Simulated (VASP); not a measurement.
# TeAs2 in VASP: notebook

Runs on TeAs2. Level: PBE. Tasks: single point.

Everything below comes from runs of VASP 6.6.1. Logs are shortened: lines on timing, memory, paths and dates and some standing lists are left out, and cuts for length are marked.

### Step 1. The cell of the first run

Symmetry: I4_1/amd, No. 141, tetragonal system. The conventional cell has a = 7.113 Å, b = 7.113 Å, c = 5.881 Å, α = 90.00°, β = 90.00°, γ = 90.00°. Within 3.7 Å of Te (site symmetry -4m2) lie 4 As at 2.83 Å. As (site symmetry 2/m) has 2 Te at 2.83 Å and 6 As at 2.91 to 3.56 Å within 3.7 Å.

### Step 2. Single point, PBE

The input, INCAR:

```
PREC     = Accurate       # precision mode
ENCUT    = 520            # plane-wave cutoff, eV
EDIFF    = 1E-6           # SCF threshold, eV
ISMEAR   = -1             # smearing method
SIGMA    = 0.05           # smearing width, eV
LREAL    = False          # projectors in reciprocal space
LASPH    = True           # aspherical terms in the spheres
NELM     = 100            # most SCF steps
ALGO     = Normal         # electronic algorithm
ISIF     = 2              # what is computed and relaxed
LWAVE    = False          # write WAVECAR
LCHARG   = False          # write CHGCAR
GGA      = PE             # functional
NBANDS   = 25             # bands
```

The input, KPOINTS:

```
Automatic mesh
0
Gamma
  6 6 6
```

The input, POSCAR:

```
TeAs2
1.0
   -3.5564540000      3.5564540000      2.9405160000
    3.5564540000     -3.5564540000      2.9405160000
    3.5564540000      3.5564540000     -2.9405160000
Te As
2 4
Direct
    0.0000000000      0.0000000000      0.0000000000
    0.7500000000      0.2500000000      0.5000000000
    0.8750000000      0.6250000000      0.2500000000
    0.3750000000      0.6250000000      0.7500000000
    0.3750000000      0.1250000000      0.7500000000
    0.3750000000      0.6250000000      0.2500000000
```

Potentials or basis: VASP PAW PBE potentials, release 64 (Te, As).

The run is started by

```sh
$ cat potpaw_PBE.64/Te/POTCAR potpaw_PBE.64/As/POTCAR > POTCAR
$ mpirun -np 1 vasp_std > vasp.out
```

OUTCAR:

```text
PREC = Accurate
   ENCUT = 520
   EDIFF = 1E-6
   ISMEAR = -1
   LREAL = False
   LASPH = True
   NELM = 100
   ISIF = 2
   GGA = PE

 ion  position               nearest neighbor table
   1  0.000  0.000  0.000-   3 2.83   5 2.83   6 2.83   4 2.83
   2  0.750  0.250  0.500-   3 2.83   5 2.83   4 2.83   6 2.83
   3  0.875  0.625  0.250-   1 2.83   2 2.83   5 2.91   6 2.91   6 2.91   5 2.91
   4  0.375  0.625  0.750-   1 2.83   2 2.83   6 2.91   6 2.91   5 2.91   5 2.91
   5  0.375  0.125  0.750-   1 2.83   2 2.83   3 2.91   4 2.91   4 2.91   3 2.91
   6  0.375  0.625  0.250-   2 2.83   1 2.83   4 2.91   4 2.91   3 2.91   3 2.91

  LATTYP: Found a body centered tetragonal cell.
 ALAT       =     7.1129080000
 C/A-ratio  =     0.8268112001

  Lattice vectors:

 A1 = (  -3.5564540000,   3.5564540000,   2.9405160000)
 A2 = (   3.5564540000,  -3.5564540000,   2.9405160000)
 A3 = (   3.5564540000,   3.5564540000,  -2.9405160000)

Analysis of symmetry for initial positions (statically):
=====================================================================
 Subroutine PRICEL returns:
 Original cell was already a primitive cell.

 Routine SETGRP: Setting up the symmetry group for a
 body centered tetragonal supercell.

 Subroutine GETGRP returns: Found 16 space group operations
 (whereof  8 operations were pure point group operations)
 out of a pool of 16 trial point group operations.

The static configuration has the point symmetry D_2d.
 The point group associated with its full space group is D_4h.

Analysis of symmetry for dynamics (positions and initial velocities):
=====================================================================
 Subroutine PRICEL returns:
 Original cell was already a primitive cell.

 Routine SETGRP: Setting up the symmetry group for a
 body centered tetragonal supercell.

 Subroutine GETGRP returns: Found 16 space group operations
 (whereof  8 operations were pure point group operations)
 out of a pool of 16 trial point group operations.

The dynamic configuration has the point symmetry D_2d.
 The point group associated with its full space group is D_4h.

 Subroutine INISYM returns: Found 16 space group operations
 (whereof  8 operations are pure point group operations),
 and found     1 'primitive' translations

----------------------------------------------------------------------------------------

                                     Primitive cell

  volume of cell :     148.7709

  direct lattice vectors                    reciprocal lattice vectors
    -3.556454000  3.556454000  2.940516000     0.000000000  0.140589475  0.170038184
     3.556454000 -3.556454000  2.940516000     0.140589475  0.000000000  0.170038184
     3.556454000  3.556454000 -2.940516000     0.140589475  0.140589475  0.000000000

  length of vectors
     5.826093413  5.826093413  5.826093413     0.220631785  0.220631785  0.198823542

  position of ions in fractional coordinates (direct lattice)
     0.000000000  0.000000000  0.000000000
     0.750000000  0.250000000  0.500000000
     0.875000000  0.625000000  0.250000000
     0.375000000  0.625000000  0.750000000
     0.375000000  0.125000000  0.750000000
     0.375000000  0.625000000  0.250000000

  ion indices of the primitive-cell ions
   primitive index   ion index
                 1           1
                 2           2
                 3           3
                 4           4
                 5           5
                 6           6

----------------------------------------------------------------------------------------

 KPOINTS: Automatic mesh

Automatic generation of k-mesh.
 Grid dimensions read from file:
 generate k-points for:    6    6    6

 Generating k-lattice:

  Cartesian coordinates                     Fractional coordinates (reciprocal lattice)
     0.000000000  0.023431579  0.028339697     0.166666667  0.000000000 -0.000000000
     0.023431579  0.000000000  0.028339697     0.000000000  0.166666667 -0.000000000
     0.023431579  0.023431579  0.000000000     0.000000000  0.000000000  0.166666667

  Length of vectors
     0.036771964  0.036771964  0.033137257

  Shift w.r.t. Gamma in fractional coordinates (k-lattice)
     0.000000000  0.000000000  0.000000000

 Subroutine IBZKPT returns following result:
 ===========================================

 Found     30 irreducible k-points:

 Following reciprocal coordinates:
            Coordinates               Weight
  0.000000  0.000000  0.000000      1.000000
  0.166667  0.000000  0.000000      8.000000
  0.333333  0.000000  0.000000      8.000000
  0.500000  0.000000 -0.000000      4.000000
  0.166667  0.166667 -0.000000      8.000000
  0.333333  0.166667 -0.000000     16.000000
[... 16 lines left out ...]
 -0.333333 -0.333333  0.166667      8.000000
 -0.166667 -0.333333  0.166667      8.000000
 [... further k-points ...]
   k-points           NKPTS =     30   k-points in BZ     NKDIM =     30   number of bands    NBANDS=     25
   number of dos      NEDOS =    301   number of ions     NIONS =      6
   total plane-waves  NPLWV = 110592
   dimension x,y,z NGX =    48 NGY =   48 NGZ =   48
   dimension x,y,z NGXF=    96 NGYF=   96 NGZF=   96
   ions per type =               2   4
   NGX,Y,Z   is equivalent  to a cutoff of  13.70, 13.70, 13.70 a.u.
   NGXF,Y,Z  is equivalent  to a cutoff of  27.39, 27.39, 27.39 a.u.
 SYSTEM =  unknown system
   PREC   = accura    normal or accurate (medium, high low for compatibility)
   ISTART =      0    job   : 0-new  1-cont  2-samecut
   ICHARG =      2    charge: 1-file 2-atom 10-const
   ISPIN  =      1    spin polarized calculation?
   LNONCOLLINEAR =      F non collinear calculations
   LSORBIT =      F    spin-orbit coupling
   LASPH  =      T    aspherical Exc in radial PAW
   ENCUT  =  520.0 eV  38.22 Ry    6.18 a.u.  10.83 10.83 10.83*2*pi/ulx,y,z
   NELM   =    100;   NELMIN=  2; NELMDL= -5     # of ELM steps
   EDIFF  = 0.1E-05   stopping-criterion for ELM
   LREAL  =      F    real-space projection
   EDIFFG = 0.1E-04   stopping-criterion for IOM
   NSW    =      0    number of steps for IOM
   IBRION =     -1    ionic relax: 0-MD 1-quasi-New 2-CG
   NFREE  =      0    steps in history (QN), initial steepest desc. (CG)
   ISIF   =      2    stress and relaxation
   ISYM   =      2    0-nonsym 1-usesym 2-fastsym
   POTIM  = 0.5000    time-step for ionic-motion
   TEBEG  =    0.0;   TEEND  =   0.0 temperature during run
   PSTRESS=    0.0 pullay stress
   NELECT =      32.0000    total number of electrons
   NUPDOWN=      -1.0000    fix difference up-down
   EMIN   =  10.00;   EMAX   =-10.00  energy-range for DOS
   EFERMI =   0.00;   METHOD = LEGACY
   ISMEAR =    -1;   SIGMA  =   0.05  broadening in eV -4-tet -1-fermi 0-gaus
   EFERMI_NEDOS =   21; number of points for ismear=-14 and -15
   IALGO  =     38    algorithm
   IMIX   =      4    mixing-type and parameters
     AMIX     =   0.40;   BMIX     =  1.00
     AMIX_MAG =   1.60;   BMIX_MAG =  1.00
  volume/ion in A,a.u.               =      24.80       167.33
  Fermi-wavevector in a.u.,A,eV,Ry     =   0.980887  1.853607 13.090692  0.962139
  Thomas-Fermi vector in A             =   2.111851
   LORBIT       =      0    0 simple, 1 ext, 2 COOP (PROOUT), +10 PAW based schemes
   GGA     = PE    functional components
   LHFCALC =     F    Hartree Fock is set to
   AEXX    =    0.0000 exact exchange contribution
   IVDW    =     0    specifies the selected vdW correction
   LEPSILON=     F    determine dielectric tensor
   LRPA    =     F    only Hartree local field effects (RPA)
 non-spin polarized calculation
  energy-cutoff  :      520.00
  volume of cell :      148.77
 maximum number of plane-waves:      4029
 NGX is ok and might be reduce to    48
   NGX = 21   NGY = 21   NGZ = 21

 number of electron      31.9999998 magnetization

 Free energy of the ion-electron system (eV)
  ---------------------------------------------------
  ext. energy  EPLUGINS =         0.00000000
  ---------------------------------------------------
  free energy    TOTEN  =       -23.74896575 eV

  energy without entropy =      -23.72026557  energy(sigma->0) =      -23.73461566

 E-fermi :   5.6251     XC(G=0):  -9.8515

 val. band max:        5.5935707992   @ k =   0.3333   0.3333   0.0000
 cond. band min:       5.6427343717   @ k =  -0.3333  -0.3333   0.1667
 fundamental gap:      0.0491635725
 Fermi energy:         5.6250520985

 k-point     1 :       0.0000    0.0000    0.0000
  band No.  band energies     occupation
      1      -8.3284      2.00000
      2      -5.2216      2.00000
      3      -4.5152      2.00000
      4      -4.5152      2.00000
      5      -3.7315      2.00000
      6      -3.2101      2.00000
[... 17 lines left out ...]
     24      10.6215      0.00000
     25      10.9977      0.00000

 k-point     2 :       0.1667    0.0000    0.0000
  band No.  band energies     occupation
      1      -8.1507      2.00000
      2      -5.4807      2.00000
      3      -4.6705      2.00000
      4      -4.5658      2.00000
      5      -4.0425      2.00000
      6      -3.1031      2.00000
[... 17 lines left out ...]
     24      10.0694      0.00000
     25      10.9976      0.00000

 k-point     3 :       0.3333    0.0000    0.0000
  band No.  band energies     occupation
      1      -7.6270      2.00000
      2      -5.8505      2.00000
      3      -5.5830      2.00000
      4      -4.6608      2.00000
      5      -4.3714      2.00000
      6      -2.5187      2.00000
[... 17 lines left out ...]
     24      10.1815      0.00000
     25      11.1860      0.00000

 k-point     4 :       0.5000    0.0000   -0.0000
  band No.  band energies     occupation
      1      -6.8832      2.00000
      2      -6.6836      2.00000
      3      -5.8298      2.00000
      4      -4.7056      2.00000
      5      -4.5149      2.00000
      6      -2.1409      2.00000
[... 17 lines left out ...]
     24      10.1981      0.00000
     25      10.7910      0.00000

 k-point     5 :       0.1667    0.1667   -0.0000
  band No.  band energies     occupation
      1      -7.7540      2.00000
      2      -5.7826      2.00000
      3      -5.1895      2.00000
      4      -5.0028      2.00000
      5      -4.1306      2.00000
      6      -2.7081      2.00000
[... 17 lines left out ...]
     24      10.0713      0.00000
     25      10.7467      0.00000

 k-point     6 :       0.3333    0.1667   -0.0000
  band No.  band energies     occupation
      1      -7.0297      2.00000
      2      -6.3723      2.00000
      3      -5.9147      2.00000
      4      -5.1767      2.00000
      5      -4.0217      2.00000
      6      -2.3098      2.00000
[... 17 lines left out ...]
     24      10.0573      0.00000
     25      10.9574      0.00000
[... 393 lines left out ...]
 k-point    21 :      -0.3333    0.5000    0.1667
  band No.  band energies     occupation
      1      -7.1715      2.00000
      2      -6.5682      2.00000
      3      -5.3401      2.00000
      4      -4.7516      2.00000
      5      -4.2326      2.00000
      6      -3.2523      2.00000
[... 17 lines left out ...]
     24      10.1296      0.00000
     25      11.3759      0.00000

 k-point    22 :      -0.1667    0.5000    0.1667
  band No.  band energies     occupation
      1      -6.9384      2.00000
      2      -6.3370      2.00000
      3      -6.0882      2.00000
      4      -4.7955      2.00000
      5      -4.4308      2.00000
      6      -2.4894      2.00000
[... 17 lines left out ...]
     24      10.0491      0.00000
     25      11.0719      0.00000

 k-point    23 :      -0.3333   -0.3333    0.1667
  band No.  band energies     occupation
      1      -6.5619      2.00000
      2      -6.5458      2.00000
      3      -6.2333      2.00000
      4      -4.8935      2.00000
      5      -4.4572      2.00000
      6      -2.5468      2.00000
[... 17 lines left out ...]
     24      10.2680      0.00000
     25      10.9568      0.00000

 k-point    24 :      -0.1667   -0.3333    0.1667
  band No.  band energies     occupation
      1      -7.2739      2.00000
      2      -6.1730      2.00000
      3      -5.6876      2.00000
      4      -4.7152      2.00000
      5      -4.6134      2.00000
      6      -2.5133      2.00000
[... 17 lines left out ...]
     24       9.2321      0.00000
     25      11.0021      0.00000

 [... further k-points ...]
[... 5 lines left out ...]
  --------------------------------------------------------------------------------------
  -------------------------------------------------------------------------------------
  Total       -0.4990446     -0.4990446     -1.3069806      0.0000000      0.0000000      0.0000000
  in kB       -5.3744248     -5.3744248    -14.0754340      0.0000000      0.0000000      0.0000000
  external PRESSURE =      -8.2747612 kB  Pullay stress =       0.0000000 kB

 VOLUME and BASIS-vectors are now :
 -----------------------------------------------------------------------------
  energy-cutoff  :      520.00
  volume of cell :      148.77
      direct lattice vectors                 reciprocal lattice vectors
    -3.556454000  3.556454000  2.940516000     0.000000000  0.140589475  0.170038184
     3.556454000 -3.556454000  2.940516000     0.140589475  0.000000000  0.170038184
     3.556454000  3.556454000 -2.940516000     0.140589475  0.140589475  0.000000000

 POSITION                                       TOTAL-FORCE (eV/Angst)
 -----------------------------------------------------------------------------------
      0.00000      0.00000      0.00000        -0.000000      0.000000     -0.000000
      0.00000      3.55645      1.47026         0.000000     -0.000000      0.000000
     -0.00000      1.77823      3.67564        -0.000000     -0.000000      0.000000
      3.55645      1.77823      0.73513        -0.000000     -0.000000      0.000000
      1.77823      3.55645     -0.73513        -0.000000     -0.000000      0.000000
      1.77823     -0.00000      2.20539        -0.000000     -0.000000      0.000000
 -----------------------------------------------------------------------------------
    total drift:                                0.000000     -0.000000      0.000000

  FREE ENERGIE OF THE ION-ELECTRON SYSTEM (eV)
  ---------------------------------------------------
  free  energy   TOTEN  =       -23.7489657533 eV

  energy  without entropy=      -23.7202655702  energy(sigma->0) =      -23.73461566
```

Run time: 2.1 min. Hardware: 1 thread of Intel Xeon Platinum 8375C at 2.90GHz (Ice Lake), shared host; peak memory 0.35 GiB.

Results:

* Free energy: -23.7490 eV
* Pressure: -0.8 GPa
* Band gap on the k mesh: zero (bands 16 and 17 overlap by 0.52 eV)

Stress tensor (GPa, compression positive):
```
-0.54  0.00  0.00
 0.00 -0.54  0.00
 0.00  0.00 -1.41
```

Caveat: spin-orbit coupling is left out, which moves the levels of the heavy elements.

### Step 3. Single point, PBE (atoms moved at random)

The input, INCAR:

```
PREC = Accurate ; ENCUT = 520
EDIFF = 1E-6 ; ISMEAR = -1
SIGMA = 0.05 ; LREAL = F
LASPH = T ; NELM = 100
ALGO = Normal ; ISIF = 2
LWAVE = F ; LCHARG = T
GGA = PE ; LELF = T
LVHAR = T ; NBANDS = 25
```

KPOINTS is that of step 2.

The input, POSCAR:

```
TeAs2
1.0
   -3.5564540000      3.5564540000      2.9405160000
    3.5564540000     -3.5564540000      2.9405160000
    3.5564540000      3.5564540000     -2.9405160000
Te As
2 4
Direct
    0.0072910000     -0.0015740000      0.0018570000
    0.7463070000      0.2447210000      0.4927220000
    0.8611250000      0.6115190000      0.2402150000
    0.3772150000      0.6175790000      0.7535910000
    0.3678130000      0.1180790000      0.7455470000
    0.3910180000      0.6322890000      0.2437120000
```

Potentials or basis: VASP PAW PBE potentials, release 64 (Te, As).

The run is started by

```sh
$ cat potpaw_PBE.64/Te/POTCAR potpaw_PBE.64/As/POTCAR > POTCAR
$ mpirun -np 1 vasp_std > vasp.out
```

Wall time 8 min (1 thread of Intel Xeon Platinum 8375C at 2.90GHz (Ice Lake), shared host); peak memory 0.55 GiB.

The run converged. Its results:

* Free energy: -23.7766 eV
* Pressure: -0.5 GPa
* Largest force: 0.522 eV/Å
* Band gap on the k mesh: zero (bands 16 and 17 overlap by 0.64 eV)

Forces in eV/Å, atoms in the order of the input:
```
Te   0.064 -0.093 -0.076
Te   0.117  0.116  0.074
As   0.164 -0.179 -0.186
As   0.111  0.138 -0.187
As  -0.026  0.006  0.079
As  -0.430  0.012  0.295
```

Stress tensor (GPa, compression positive):
```
-0.22  0.01  0.09
 0.01 -0.39 -0.41
 0.09 -0.41 -0.83
```

Levels at points of the mesh, in eV from the Fermi level:
| k point | band 13 | band 14 | band 15 | band 16 | band 17 | band 18 | band 19 | band 20 |
| --- | --- | --- | --- | --- | --- | --- | --- | --- |
| (0.00, 0.00, 0.00) | -2.73 | -2.10 | -2.07 | -0.66 | 1.71 | 3.02 | 3.05 | 3.88 |
| (0.50, 0.00, 0.00) | -1.62 | -1.00 | -0.46 | -0.22 | 0.01 | 0.25 | 1.46 | 1.69 |
| (0.50, 0.00, 0.50) | -1.55 | -1.04 | -0.52 | -0.16 | 0.08 | 0.23 | 1.42 | 1.64 |
| (0.00, 0.50, 0.50) | -1.44 | -0.91 | -0.43 | -0.18 | -0.05 | 0.14 | 1.35 | 1.67 |
| (0.00, 0.50, 0.00) | -1.52 | -0.86 | -0.33 | -0.28 | -0.14 | 0.22 | 1.40 | 1.63 |
| (0.50, 0.50, 0.00) | -1.44 | -1.03 | -0.94 | -0.75 | -0.31 | -0.06 | 1.98 | 2.04 |
| (0.00, 0.00, 0.50) | -1.39 | -1.06 | -0.98 | -0.74 | -0.32 | -0.06 | 1.98 | 2.04 |
| (0.50, 0.50, 0.50) | -1.05 | -0.44 | -0.02 | 0.05 | 0.11 | 0.29 | 0.81 | 0.84 |

Caveat: the cell differs from its parent crystal (atoms moved at random); spin-orbit coupling is left out, which moves the levels of the heavy elements.
